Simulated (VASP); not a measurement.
Input of a VASP 6.6.1 run:

Contents of INCAR:

```
SYSTEM = V3F
PREC = Accurate
ENCUT = 520
EDIFF = 1E-6
ISMEAR = 0
SIGMA = 0.1
LREAL = .FALSE.
LASPH = .TRUE.
NELM = 60
ALGO = Normal
ISIF = 2
LWAVE = .FALSE.
LCHARG = .FALSE.
GGA = PE
NBANDS = 31
```

File KPOINTS:

```
regular mesh
0
G
  12 12 12
  0 0 0
```

POSCAR

```
V3F
1.0
    2.2934314086      1.3241132411      2.8885072196
   -2.2934314086      1.3241132411      2.8885072196
    0.0000000000     -2.6482264822      2.8885072195
V F
3 1
Direct
    0.2513583422      0.2513583422      0.2513583422
    0.7486416578      0.7486416578      0.7486416578
    0.5000000000      0.5000000000      0.5000000000
    0.0000000000      0.0000000000      0.0000000000
```

Potentials or basis: VASP PAW PBE potentials, release 64 (V_sv, F).

Command:

```bash
$ cat potpaw_PBE.64/V_sv/POTCAR potpaw_PBE.64/F/POTCAR > POTCAR
$ mpirun -np 1 vasp_std > vasp.out
```

Question: What does it give for the band gap on the k mesh?

Answer: Zero (band 23 reaches 8.24 eV, above the bottom of band 24 at 7.85 eV).

Question: Predict the largest force.

Answer: 0.104 eV/Å.

Stress tensor (GPa, compression positive):
```
-0.05  0.00  0.00
 0.00 -0.05  0.00
 0.00  0.00  1.61
```

Caveat: the run has no spin polarisation. With open d or f shells a metallic result of PBE can be an artefact of self-interaction; +U or a hybrid may open a gap.

Timing: the PBE single point behind this (4 atoms in its input) took 5.9 min on one MPI rank of virtual AMD Turin. The host was shared with other jobs, which can slow a run.
